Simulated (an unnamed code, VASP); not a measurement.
**One calculation of Ti, two programs**

```
Ti
1.0
    -1.66477    1.66477    1.66477
     1.66477   -1.66477    1.66477
     1.66477    1.66477   -1.66477
Ti
1
Direct
  0.00000 0.00000 0.00000
```

Alike in both runs: task single point; functional PBE; k mesh 18 × 18 × 18; occupations gaussian, width 0.1 eV; no spin polarisation.

|  | VASP | unnamed code |
| --- | --- | --- |
| version | VASP 6.6.1 | unnamed code |
| potentials or method | VASP PAW PBE potentials, release 64 (Ti_sv), cutoff 500 eV | scalar-relativistic, plane waves, PAW |
| valence electrons in the cell | 12 | 12 |

|  | VASP | unnamed code | unnamed code less VASP |
| --- | --- | --- | --- |
| gap on the k mesh at the Fermi level (eV) | none | none | - |
| pressure (GPa) | -6.6 | -6.4 | +0.20 |

A gap of «none» marks a metal or a gap that the smearing closes.
